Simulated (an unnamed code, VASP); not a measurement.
# Ru in VASP and in the unnamed code

Contents of INCAR:

```
  ALGO = Fast
  EDIFF = 1E-6
  ENCUT = 520
  GGA = PE
  ISIF = 2
  ISMEAR = 0
  LASPH = T
  LCHARG = F
  LREAL = F
  LWAVE = F
  NBANDS = 21
  NELM = 60
  PREC = Accurate
  SIGMA = 0.15
```

KPOINTS

```
k-points
0
Gamma
  24 24 14
```

File POSCAR:

```
Ru
1.0
    2.7200250909      0.0000000000      0.0000000000
   -1.3600125454      2.3556108276      0.0000000000
    0.0000000000      0.0000000000      4.2967694965
Ru
2
Direct
    0.3333333333      0.6666666667      0.2674549740
    0.6666666667      0.3333333333      0.7325450260
```

Input for the unnamed code:

```yaml
crystal:
  lattice:
    - [2.7200250909, 0.0, 0.0]
    - [-1.3600125454, 2.3556108276, 0.0]
    - [0.0, 0.0, 4.2967694965]
  atoms:
    - { symbol: Ru, position: [0.3333333333, 0.6666666667, 0.267454974] }
    - { symbol: Ru, position: [0.6666666667, 0.3333333333, 0.732545026] }
basis:
  ecutwfc: 420
kpoints:
  mp_grid: { grid: [24, 24, 14] }
hamiltonian:
  xc: pbe
scf:
  occupations: { method: gaussian, width: 0.15 }
output:
  forces: true
  stress: true
  eigenvalues: true
```

Change from the starting cell: mode 6 (250.8 1/cm) frozen in, largest displacement +0.075 Å.

Alike in both runs: task single point; functional PBE; k mesh 24 × 24 × 14; occupations gaussian, width 0.15 eV; no spin polarisation.

|  | VASP | unnamed code |
| --- | --- | --- |
| version | VASP 6.6.1 | unnamed code |
| potentials or method | VASP PAW PBE potentials, release 64 (Ru_pv) | scalar-relativistic, plane waves, PAW |
| plane-wave cutoff (eV) | 520 | 420 |
| valence electrons in the cell | 28 | 32 |

|  | VASP | unnamed code | unnamed code less VASP |
| --- | --- | --- | --- |
| gap on the k mesh at the Fermi level (eV) | none | none | - |
| pressure (GPa) | 4.0 | 4.0 | -0.02 |
| traceless stress, the component that is largest in VASP (GPa) | 3.30 | 3.22 | -0.074 |
| rms of the force components (eV/Å) | 1.082 | 1.069 | -0.0129 |

Atom by atom the forces differ by 0.013 eV/Å (rms over components). A gap of «none» marks a metal or a gap that the smearing closes. The functional is the same, so the differences come from potentials, cutoffs and numerics. VASP's potentials hold 28 valence electrons a cell and the unnamed code's 32, so a difference there can come from the potentials and not from the codes.

How long it took:

|  | VASP | unnamed code |
| --- | --- | --- |
| wall time | not given | 7.6 s |
| run on | 1 core | 2 threads |
| processor | virtual AMD Turin | virtual AMD Turin (Zen 5) |
| launch command | `mpirun -np 1 vasp_std > vasp.out` | `dft run input.yaml --threads 2 --pin off --max-ram 5120MiB --backend cpu --events-out ev --progress --plain --runs-dir out` |

Each run was timed once on a host shared with other jobs, which can slow it. A time includes anything else that the run computed. The unnamed code was a development build. These times show the scale of the cost.
